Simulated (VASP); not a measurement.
# LiF (P6_422) in VASP: relaxation of cell and atoms with PBE

Aim: the relaxation of cell and atoms of LiF with PBE.

All numbers are computed with VASP 6.6.1; they aren't measurements. Logs are shortened: lines on timing, memory, paths and dates and some standing lists are left out, and cuts for length are marked.

## (1) The cell of the first run

It takes space group P6_422 (No. 181, hexagonal). The conventional cell has a = 2.966 Å, b = 2.966 Å, c = 7.353 Å, α = 90.00°, β = 90.00°, γ = 120.00°. Within 2.6 Å of Li (site symmetry 222) lie 4 F at 1.92 Å. F (site symmetry 222) has 4 Li at 1.92 Å within 2.6 Å.

The cell was generated, and may not be a known phase.

## (2) Relaxation of cell and atoms, PBE

INCAR

```
  PREC = Accurate
  ENCUT = 600
  EDIFF = 1E-7
  ISMEAR = 0
  SIGMA = 0.02
  LREAL = F
  LASPH = T
  NELM = 80
  ALGO = Normal
  ISIF = 3
  LWAVE = F
  LCHARG = F
  GGA = PE
  IBRION = 2
  NSW = 100
  EDIFFG = -0.01
```

KPOINTS

```
Automatic mesh
0
Gamma
  12 12 4
```

POSCAR

```
LiF
1.0
    2.9656438000      0.0000000000      0.0000000000
   -1.4828219000      2.5683229000      0.0000000000
    0.0000000000      0.0000000000      7.3526695000
Li F
3 3
Direct
    0.0000000000      0.5000000000      0.3333333000
    0.5000000000      0.0000000000      0.0000000000
    0.5000000000      0.5000000000      0.6666667000
    0.5000000000      0.5000000000      0.1666667000
    0.0000000000      0.5000000000      0.8333333000
    0.5000000000      0.0000000000      0.5000000000
```

Potentials or basis: VASP PAW PBE potentials, release 64 (Li_sv, F).

Run with:

```sh
> cat potpaw_PBE.64/Li_sv/POTCAR potpaw_PBE.64/F/POTCAR > POTCAR
> mpirun -np 1 vasp_std > vasp.out
```

OUTCAR:

```text
PREC = Accurate
   ENCUT = 600
   EDIFF = 1E-7
   ISMEAR = 0
   LREAL = F
   LASPH = T
   NELM = 80
   ISIF = 3
   GGA = PE
   IBRION = 2
   NSW = 100
   EDIFFG = -0.01

 ion  position               nearest neighbor table
   1  0.000  0.500  0.333-   4 1.92   4 1.92   6 1.92   6 1.92
   2  0.500  0.000  0.000-   4 1.92   5 1.92   4 1.92   5 1.92
   3  0.500  0.500  0.667-   5 1.92   5 1.92   6 1.92   6 1.92
   4  0.500  0.500  0.167-   1 1.92   1 1.92   2 1.92   2 1.92
   5  0.000  0.500  0.833-   3 1.92   3 1.92   2 1.92   2 1.92
   6  0.500  0.000  0.500-   1 1.92   3 1.92   3 1.92   1 1.92

  LATTYP: Found a hexagonal cell.
 ALAT       =     2.9656438000
 C/A-ratio  =     2.4792827446

  Lattice vectors:

 A1 = (   2.9656438000,   0.0000000000,   0.0000000000)
 A2 = (  -1.4828219000,   2.5683229000,   0.0000000000)
 A3 = (   0.0000000000,   0.0000000000,   7.3526695000)

Analysis of symmetry for initial positions (statically):
=====================================================================
 Subroutine PRICEL returns:
 Original cell was already a primitive cell.

 Routine SETGRP: Setting up the symmetry group for a
 hexagonal supercell.

 Subroutine GETGRP returns: Found 12 space group operations
 (whereof  4 operations were pure point group operations)
 out of a pool of 24 trial point group operations.

The static configuration has the point symmetry D_2 .
 The point group associated with its full space group is D_6 .

Analysis of symmetry for dynamics (positions and initial velocities):
=====================================================================
 Subroutine PRICEL returns:
 Original cell was already a primitive cell.

 Routine SETGRP: Setting up the symmetry group for a
 hexagonal supercell.

 Subroutine GETGRP returns: Found 12 space group operations
 (whereof  4 operations were pure point group operations)
 out of a pool of 24 trial point group operations.

The dynamic configuration has the point symmetry D_2 .
 The point group associated with its full space group is D_6 .

 Subroutine INISYM returns: Found 12 space group operations
 (whereof  4 operations are pure point group operations),
 and found     1 'primitive' translations

----------------------------------------------------------------------------------------

                                     Primitive cell

  volume of cell :      56.0033

  direct lattice vectors                    reciprocal lattice vectors
     2.965643800  0.000000000  0.000000000     0.337194912  0.194679571  0.000000000
    -1.482821900  2.568322900  0.000000000     0.000000000  0.389359142  0.000000000
     0.000000000  0.000000000  7.352669500     0.000000000  0.000000000  0.136005025

  length of vectors
     2.965643800  2.965643827  7.352669500     0.389359145  0.389359142  0.136005025

  position of ions in fractional coordinates (direct lattice)
     0.000000000  0.500000000  0.333333300
     0.500000000  0.000000000  0.000000000
     0.500000000  0.500000000  0.666666700
     0.500000000  0.500000000  0.166666700
     0.000000000  0.500000000  0.833333300
     0.500000000  0.000000000  0.500000000

  ion indices of the primitive-cell ions
   primitive index   ion index
                 1           1
                 2           2
                 3           3
                 4           4
                 5           5
                 6           6

----------------------------------------------------------------------------------------

 KPOINTS: Automatic mesh

Automatic generation of k-mesh.
 Grid dimensions read from file:
 generate k-points for:   12   12    4

 Generating k-lattice:

  Cartesian coordinates                     Fractional coordinates (reciprocal lattice)
     0.028099576  0.016223298  0.000000000     0.083333333  0.000000000  0.000000000
     0.000000000  0.032446595  0.000000000     0.000000000  0.083333333  0.000000000
     0.000000000  0.000000000  0.034001256     0.000000000  0.000000000  0.250000000

  Length of vectors
     0.032446595  0.032446595  0.034001256

  Shift w.r.t. Gamma in fractional coordinates (k-lattice)
     0.000000000  0.000000000  0.000000000

 Subroutine IBZKPT returns following result:
 ===========================================

 Found     57 irreducible k-points:

 Following reciprocal coordinates:
            Coordinates               Weight
  0.000000  0.000000  0.000000      1.000000
  0.083333  0.000000  0.000000      6.000000
  0.166667 -0.000000  0.000000      6.000000
  0.250000  0.000000  0.000000      6.000000
  0.333333 -0.000000  0.000000      6.000000
  0.416667 -0.000000  0.000000      6.000000
[... 16 lines left out ...]
  0.250000  0.000000  0.250000     12.000000
  0.333333 -0.000000  0.250000     12.000000
 [... further k-points ...]
   k-points           NKPTS =     57   k-points in BZ     NKDIM =     57   number of bands    NBANDS=     19
   number of dos      NEDOS =    301   number of ions     NIONS =      6
   total plane-waves  NPLWV =  34560
   dimension x,y,z NGX =    24 NGY =   24 NGZ =   60
   dimension x,y,z NGXF=    48 NGYF=   48 NGZF=  120
   ions per type =               3   3
   NGX,Y,Z   is equivalent  to a cutoff of  13.45, 13.45, 13.57 a.u.
   NGXF,Y,Z  is equivalent  to a cutoff of  26.91, 26.91, 27.13 a.u.
 SYSTEM =  unknown system
   PREC   = accura    normal or accurate (medium, high low for compatibility)
   ISTART =      0    job   : 0-new  1-cont  2-samecut
   ICHARG =      2    charge: 1-file 2-atom 10-const
   ISPIN  =      1    spin polarized calculation?
   LNONCOLLINEAR =      F non collinear calculations
   LSORBIT =      F    spin-orbit coupling
   LASPH  =      T    aspherical Exc in radial PAW
   ENCUT  =  600.0 eV  44.10 Ry    6.64 a.u.   5.92  5.92 14.69*2*pi/ulx,y,z
   NELM   =     80;   NELMIN=  2; NELMDL= -5     # of ELM steps
   EDIFF  = 0.1E-06   stopping-criterion for ELM
   LREAL  =      F    real-space projection
   EDIFFG = -.1E-01   stopping-criterion for IOM
   NSW    =    100    number of steps for IOM
   IBRION =      2    ionic relax: 0-MD 1-quasi-New 2-CG
   NFREE  =      1    steps in history (QN), initial steepest desc. (CG)
   ISIF   =      3    stress and relaxation
   ISYM   =      2    0-nonsym 1-usesym 2-fastsym
   POTIM  = 0.5000    time-step for ionic-motion
   TEBEG  =    0.0;   TEEND  =   0.0 temperature during run
   PSTRESS=    0.0 pullay stress
   NELECT =      30.0000    total number of electrons
   NUPDOWN=      -1.0000    fix difference up-down
   EMIN   =  10.00;   EMAX   =-10.00  energy-range for DOS
   EFERMI =   0.00;   METHOD = LEGACY
   ISMEAR =     0;   SIGMA  =   0.02  broadening in eV -4-tet -1-fermi 0-gaus
   EFERMI_NEDOS =   21; number of points for ismear=-14 and -15
   IALGO  =     38    algorithm
   IMIX   =      4    mixing-type and parameters
     AMIX     =   0.40;   BMIX     =  1.00
     AMIX_MAG =   1.60;   BMIX_MAG =  1.00
  volume/ion in A,a.u.               =       9.33        62.99
  Fermi-wavevector in a.u.,A,eV,Ry     =   1.329568  2.512520 24.051729  1.767752
  Thomas-Fermi vector in A             =   2.458721
   LORBIT       =      0    0 simple, 1 ext, 2 COOP (PROOUT), +10 PAW based schemes
   GGA     = PE    functional components
   LHFCALC =     F    Hartree Fock is set to
   AEXX    =    0.0000 exact exchange contribution
   IVDW    =     0    specifies the selected vdW correction
   LEPSILON=     F    determine dielectric tensor
   LRPA    =     F    only Hartree local field effects (RPA)
 conjugate gradient relaxation of ions
 non-spin polarized calculation
 Gauss-broadening in eV      SIGMA  =   0.02
  energy-cutoff  :      600.00
  volume of cell :       56.00
 maximum number of plane-waves:      1894
 NGX is ok and might be reduce to    24

--------------------------------------- Ionic step        1  -------------------------------------------

 number of electron      29.9999999 magnetization

 Free energy of the ion-electron system (eV)
  ---------------------------------------------------
  ext. energy  EPLUGINS =         0.00000000
  ---------------------------------------------------
  free energy    TOTEN  =       -28.57502852 eV

  energy without entropy =      -28.57502852  energy(sigma->0) =      -28.57502852

------------------------ aborting loop because EDIFF is reached ----------------------------------------

  FORCE on cell =-STRESS in cart. coord.  units (eV):
  Direction    XX          YY          ZZ          XY          YZ          ZX
  --------------------------------------------------------------------------------------
  -------------------------------------------------------------------------------------
  Total       -0.1787208     -0.1787208     -0.1561740     -0.0000000     -0.0000000      0.0000000
  in kB       -5.1129553     -5.1129554     -4.4679225     -0.0000000     -0.0000000      0.0000000
  external PRESSURE =      -4.8979444 kB  Pullay stress =       0.0000000 kB
[... 105 lines left out ...]
  energy  without entropy=      -28.5756987801  energy(sigma->0) =      -28.57569878

--------------------------------------- Ionic step        4  -------------------------------------------

 number of electron      29.9999992 magnetization

 Free energy of the ion-electron system (eV)
  ---------------------------------------------------
  ext. energy  EPLUGINS =         0.00000000
  ---------------------------------------------------
  free energy    TOTEN  =       -28.57575373 eV

  energy without entropy =      -28.57575373  energy(sigma->0) =      -28.57575373

 E-fermi :  -1.5576     XC(G=0):  -9.2905

 val. band max:       -1.6693464734   @ k =   0.0000   0.0000   0.0000
 cond. band min:       6.1831437104   @ k =   0.0000   0.0000   0.0000
 fundamental gap:      7.8524901838
 Fermi energy:        -1.5576037687

 k-point     1 :       0.0000    0.0000    0.0000
  band No.  band energies     occupation
      1     -42.7653      2.00000
      2     -42.7334      2.00000
      3     -42.7334      2.00000
      4     -21.4480      2.00000
      5     -21.2443      2.00000
      6     -21.2443      2.00000
[... 11 lines left out ...]
     18       8.1817      0.00000
     19      13.8192      0.00000
[... 489 lines left out ...]
      3     -42.7155      2.00000
      4     -21.2248      2.00000
      5     -21.1339      2.00000
      6     -21.0086      2.00000
[... 11 lines left out ...]
     18      10.9861      0.00000
     19      12.2223      0.00000

 [... further k-points ...]

------------------------ aborting loop because EDIFF is reached ----------------------------------------

  FORCE on cell =-STRESS in cart. coord.  units (eV):
  Direction    XX          YY          ZZ          XY          YZ          ZX
  --------------------------------------------------------------------------------------
  -------------------------------------------------------------------------------------
  Total       -0.0157580     -0.0157580      0.0351780      0.0000000      0.0000000      0.0000000
  in kB       -0.4546982     -0.4546982      1.0150657      0.0000000      0.0000000      0.0000000
  external PRESSURE =       0.0352231 kB  Pullay stress =       0.0000000 kB
[... 21 lines left out ...]
  FREE ENERGIE OF THE ION-ELECTRON SYSTEM (eV)
  ---------------------------------------------------
  free  energy   TOTEN  =       -28.5757537273 eV

  energy  without entropy=      -28.5757537273  energy(sigma->0) =      -28.57575373

 reached required accuracy - stopping structural energy minimisation
```

Wall time 2.1 min (1 thread of Intel Xeon Platinum 8488C (Sapphire Rapids), shared host); peak memory 0.2 GiB.

Results:

* Free energy: -28.5758 eV
* Relaxed volume: 9.25 Å³/atom
* Relaxed cell: a = 2.957 Å, b = 2.957 Å, c = 7.334 Å, α = 90.00°, β = 90.00°, γ = 120.00°
* Space group after relaxing (to 0.1 Å): P6_422 (No. 181)
* Energy gained by relaxing: 0.1 meV/atom
* Ionic steps: 4
* Pressure after relaxing: 0.0 GPa
* Band gap on the k mesh: 7.85 eV

Step by step:
| step | energy change (eV) | largest force (eV/Å) | pressure (GPa) | volume (Å³) |
| --- | --- | --- | --- | --- |
| 1 | 0.0000 | 0.0000 | -0.49 | 56.00 |
| 2 | -0.0005 | 0.0000 | -0.25 | 55.77 |
| 3 | -0.0007 | 0.0000 | 0.14 | 55.40 |
| 4 | -0.0007 | 0.0000 | 0.00 | 55.52 |

Final structure:
```
Li F
1.0
     2.95680    0.00000    0.00000
    -1.47840    2.56067    0.00000
     0.00000    0.00000    7.33352
Li F
3 3
Direct
  0.00000 0.50000 0.33333
  0.50000 0.00000 0.00000
  0.50000 0.50000 0.66667
  0.50000 0.50000 0.16667
  0.00000 0.50000 0.83333
  0.50000 0.00000 0.50000
```

Levels at points of the mesh, in eV from the valence-band top:
| k point | band 11 | band 12 | band 13 | band 14 | band 15 | band 16 | band 17 | band 18 | band 19 |
| --- | --- | --- | --- | --- | --- | --- | --- | --- | --- |
| (0.00, 0.00, 0.00) | -0.32 | -0.25 | -0.12 | -0.12 | 0.00 | 7.85 | 9.85 | 9.85 | 15.49 |
| (0.50, 0.00, 0.00) | -0.89 | -0.78 | -0.75 | -0.55 | -0.20 | 10.27 | 12.17 | 12.61 | 13.98 |
| (0.00, 0.00, 0.50) | -0.56 | -0.19 | -0.17 | -0.04 | -0.04 | 8.57 | 8.57 | 10.39 | 14.70 |
| (0.50, 0.00, 0.50) | -1.02 | -0.66 | -0.57 | -0.46 | -0.34 | 10.29 | 12.15 | 12.65 | 13.84 |

Caveat: the cutoff is under 1.25 times the usual one of these potentials, so pressure, stress and relaxed cells hold a basis-set (Pulay) error. A k mesh can miss the band edges.
